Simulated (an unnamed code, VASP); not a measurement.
**One calculation of PPt, two programs**

Contents of POSCAR:

```
PPt
1.0
    3.7430278549      0.0000000000      0.0000000000
   -1.8715139275      3.2415572094      0.0000000000
    0.0000000000      0.0000000000      6.3537430000
Pt P
2 2
Direct
    0.3333333333      0.6666666667      0.3718990000
    0.6666666667      0.3333333333      0.8718990000
    0.3333333333      0.6666666667      0.0031030000
    0.6666666667      0.3333333333      0.5031030000
```

Contents of INCAR.step1:

```
SYSTEM = PPt
ALGO = Normal ; EDIFF = 1E-5
ENCUT = 520 ; GGA = PE
ISIF = 2 ; ISMEAR = -1
LASPH = .True. ; LCHARG = .False.
LREAL = .False. ; LWAVE = .True.
NBANDS = 23 ; NELM = 80
PREC = Accurate ; SIGMA = 0.05
```

File INCAR.step2:

```
SYSTEM = PPt
AEXX = 0.15 ; ALGO = Normal
EDIFF = 1E-7 ; ENCUT = 520
GGA = PE ; ISIF = 2
ISMEAR = -1 ; ISTART = 1
LASPH = .True. ; LCHARG = .False.
LHFCALC = .True. ; LREAL = .False.
LWAVE = .False. ; NBANDS = 23
NELM = 80 ; PREC = Accurate
PRECFOCK = Normal ; SIGMA = 0.05
```

The input KPOINTS:

```
k-points
0
Gamma
  5 5 3
  0 0 0
```

The input input.yaml:

```yaml
crystal:
  lattice:
    - [3.7430278549, 0.0, 0.0]
    - [-1.8715139275, 3.2415572094, 0.0]
    - [0.0, 0.0, 6.353743]
  atoms:
    - { symbol: Pt, position: [0.3333333333, 0.6666666667, 0.371899] }
    - { symbol: Pt, position: [0.6666666667, 0.3333333333, 0.871899] }
    - { symbol: P, position: [0.3333333333, 0.6666666667, 0.003103] }
    - { symbol: P, position: [0.6666666667, 0.3333333333, 0.503103] }
hamiltonian:
  xc: { exchange: pbe, correlation: pbe, exx: { coeff: 0.15 } }
  pseudopotentials: { kind: paw }
kpoints:
  mp_grid: { grid: [5, 5, 3] }
scf:
  occupations: { method: fermi_dirac, width: 0.05 }
output:
  forces: true
  stress: true
  eigenvalues: true
  write_density: true
  write_potential: true
  elf: true
  volumetric_format: npy
```

Alike in both runs: task single point; functional PBE-based global hybrid with a share of 0.15 of exact exchange; k mesh 5 × 5 × 3; occupations fermi-dirac, width 0.05 eV; no spin polarisation.

```csv
,VASP,unnamed code
version,VASP 6.6.1,unnamed code
potentials or method,"VASP PAW PBE potentials, release 64 (Pt, P)",unnamed-code PAW
plane-wave cutoff (eV),520,420
valence electrons in the cell,30,46
```

The unnamed code gave:

| Property | Result |
| --- | --- |
| gap on the k mesh at the Fermi level (eV) | none |
| pressure (GPa) | -2.9 |
| traceless stress, the component that is largest in VASP (GPa) | 0.48 |
| rms of the force components (eV/Å) | 0.016 |

Task: Which values does VASP return?

Result: gap on the k mesh at the Fermi level (eV): none; pressure (GPa): -3.1; traceless stress, the component that is largest in VASP (GPa): 0.41; rms of the force components (eV/Å): 0.014.

VASP's potentials were made for PBE, not for PBE-based global hybrid. Atom by atom the forces differ by 0.002 eV/Å (rms over components). A gap of «none» marks a metal or a gap that the smearing closes. VASP's potentials hold 30 valence electrons a cell and the unnamed code's 46, so a difference there can come from the potentials and not from the codes.

The k mesh is coarse, so the values compare programs but aren't converged. Spin-orbit coupling is off throughout.

How long it took:

|  | VASP | unnamed code |
| --- | --- | --- |
| wall time | not given | 24 s |
| run on | 1 core | 2 threads |
| processor | Intel Xeon Platinum 8488C (Sapphire Rapids) | Arm Neoverse V2 |
| launch command | `mpirun -np 1 vasp_std > vasp.out` | `dft run input.yaml --threads 2 --pin off --max-ram 5632MiB --backend cpu --events-out ev --progress --plain --runs-dir out` |

Each time is that of a single run on a host shared with other jobs, which can slow it. A time includes anything else that the run computed. The unnamed code was a development build. These times show the scale of the cost.
